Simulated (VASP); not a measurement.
Set up this calculation in VASP 6.6.1, as the native input.

```yaml
Task: single point
Functional: r2SCAN
Potentials_or_basis: VASP PAW PBE potentials, release 64 (Lu)
Cutoff: 660 eV
k_mesh: 8 × 8 × 8
Occupations: methfessel-paxton, width 0.05 eV
Spin: no spin polarisation
Dipole_correction: no
Further_INCAR_settings: ALGO = Normal; EDIFF = 1e-06; NBANDS = 18
```

Lu:

```
CELL_PARAMETERS angstrom
-1.88553 1.88553 1.88553
1.88553 -1.88553 1.88553
1.88553 1.88553 -1.88553
ATOMIC_POSITIONS crystal
Lu 0.00000 0.00000 0.00000
```

This isn't the form of Lu at room conditions, which is hcp.

These files were run (other wordings do the same):

POSCAR

```
Lu
1.0
   -1.8855343690      1.8855343690      1.8855343690
    1.8855343690     -1.8855343690      1.8855343690
    1.8855343690      1.8855343690     -1.8855343690
Lu
1
Direct
    0.0000000000      0.0000000000      0.0000000000
```

INCAR.step1

```
SYSTEM = Lu
PREC     = Accurate       ! precision mode
ENCUT    = 660            ! plane-wave cutoff, eV
ISMEAR   = 1              ! smearing method
SIGMA    = 0.05           ! smearing width, eV
LREAL    = .False.        ! projectors in reciprocal space
LASPH    = .True.         ! aspherical terms in the spheres
NELM     = 120            ! most SCF steps
NBANDS   = 18             ! bands
GGA      = PE             ! functional
ALGO     = Normal         ! electronic algorithm
EDIFF    = 1E-5           ! SCF threshold, eV
LWAVE    = .True.         ! write WAVECAR
LCHARG   = .False.        ! write CHGCAR
GGA_COMPAT= .False.
```

INCAR.step2

```
SYSTEM = Lu
PREC     = Accurate       ! precision mode
ENCUT    = 660            ! plane-wave cutoff, eV
EDIFF    = 1E-6           ! SCF threshold, eV
ISMEAR   = 1              ! smearing method
SIGMA    = 0.05           ! smearing width, eV
LREAL    = .False.        ! projectors in reciprocal space
LASPH    = .True.         ! aspherical terms in the spheres
NELM     = 120            ! most SCF steps
ALGO     = Normal         ! electronic algorithm
ISIF     = 2              ! what is computed and relaxed
LWAVE    = .False.        ! write WAVECAR
LCHARG   = .False.        ! write CHGCAR
METAGGA  = R2SCAN         ! meta-GGA
LMIXTAU  = .True.       
NBANDS   = 18             ! bands
ISTART   = 1            
GGA_COMPAT= .False.
```

KPOINTS

```
Automatic mesh
0
Gamma
  8 8 8
  0 0 0
```

Potentials or basis: VASP PAW PBE potentials, release 64 (Lu).

Run with:

```bash
$ cat potpaw_PBE.64/Lu/POTCAR > POTCAR
$ cp INCAR.step1 INCAR
$ mpirun -np 1 vasp_std > vasp.out
$ cp INCAR.step2 INCAR
$ mpirun -np 1 vasp_std > vasp.out
```

Results of the run:

```
Pressure               : 5.5 GPa
Band gap on the k mesh : zero (an odd number of electrons rules out a gap without spin polarisation)
```

Caveat: the cell stands under pressure; the PAW data sets were made with another functional, which shifts forces and pressure a little; spin-orbit coupling is left out, which moves the levels of the heavy elements.

Run time: 45 s on 1 thread of Intel(R) Xeon(R) 6975P-C (Granite Rapids), with other jobs on the host, peak memory 0.18 GiB.
